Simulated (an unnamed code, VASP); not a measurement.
**Two plane-wave programs on Al3Cu**

```
Al Cu
1.0
     3.96869    0.00000    0.00000
     0.00000    3.96869    0.00000
     0.00000    0.00000    3.96869
Al Cu
3 1
Direct
  0.00000 0.50000 0.50000
  0.50000 0.00000 0.50000
  0.50000 0.50000 0.00000
  0.00000 0.00000 0.00000
```

Alike in both runs: task single point; functional PBEsol; k mesh 12 × 12 × 12; occupations gaussian, width 0.1 eV; no spin polarisation.

```csv
,VASP,unnamed code
version,VASP 6.6.1,unnamed code
potentials or method,"VASP PAW PBE potentials, release 64 (Al, Cu)","scalar-relativistic, plane waves, PAW"
plane-wave cutoff (eV),520,420
valence electrons in the cell,20,28
```

The unnamed code gave:

| Property | Result |
| --- | --- |
| gap on the k mesh at the Fermi level (eV) | none |
| pressure (GPa) | -5.2 |

Question: Which values does VASP return?

Answer: gap on the k mesh at the Fermi level (eV): none; pressure (GPa): -5.0.

VASP's potentials were made for PBE, not for PBEsol. A gap of «none» marks a metal or a gap that the smearing closes. VASP's potentials hold 20 valence electrons a cell and the unnamed code's 28, so a difference there can come from the potentials and not from the codes.

Run times:

- unnamed code: 3.7 s of wall time on 1 thread of an Intel Xeon 6975P-C (Granite Rapids), started by `dft run input.yaml --threads 1 --pin off --max-ram 2560MiB --backend cpu --events-out ev --progress --plain --runs-dir out`.

Each time is that of a single run on a host shared with other jobs, which can slow it. A run may also have computed things that aren't shown. The unnamed code was a development build. These times show the scale of the cost.
